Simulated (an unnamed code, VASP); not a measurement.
## Sr in VASP and in the unnamed code

```xyz
2
Lattice="4.5255 0.0000 0.0000 -2.2628 3.9192 0.0000 0.0000 0.0000 6.6975" Properties=species:S:1:pos:R:3 pbc="T T T"
Sr    0.0000    2.6128    1.6744
Sr    2.2628    1.3064    5.0231
```

Change from the starting cell: strain +0.050 along x and y, -0.050 along z, atoms carried along.

Alike in both runs: task single point; functional r2SCAN; k mesh 12 × 12 × 8; occupations gaussian, width 0.15 eV; no spin polarisation.

|  | VASP | unnamed code |
| --- | --- | --- |
| version | VASP 6.6.1 | unnamed code |
| potentials or method | VASP PAW PBE potentials, release 64 (Sr_sv) | scalar-relativistic, plane waves, PAW |
| plane-wave cutoff (eV) | 520 | 500 |
| valence electrons in the cell | 20 | 20 |

The unnamed code gave:

```
gap on the k mesh at the Fermi level (eV)                     : none
pressure (GPa)                                                : -0.3
traceless stress, the component that is largest in VASP (GPa) : 1.20
```

Question: Estimate VASP's values.

Answer: gap on the k mesh at the Fermi level (eV): none; pressure (GPa): -0.3; traceless stress, the component that is largest in VASP (GPa): 1.21.

VASP's potentials were made for PBE, not for r2SCAN. A gap of «none» marks a metal or a gap that the smearing closes.

How long it took:

- unnamed code: 31 s of wall time on 1 thread of an Arm Neoverse V1, started by `dft run input.yaml --threads 1 --pin off --max-ram 2560MiB --backend cpu --events-out ev --progress --plain --runs-dir out`.

Each run was timed once on a host shared with other jobs, which can slow it. A time includes anything else that the run computed. The unnamed code was a development build.
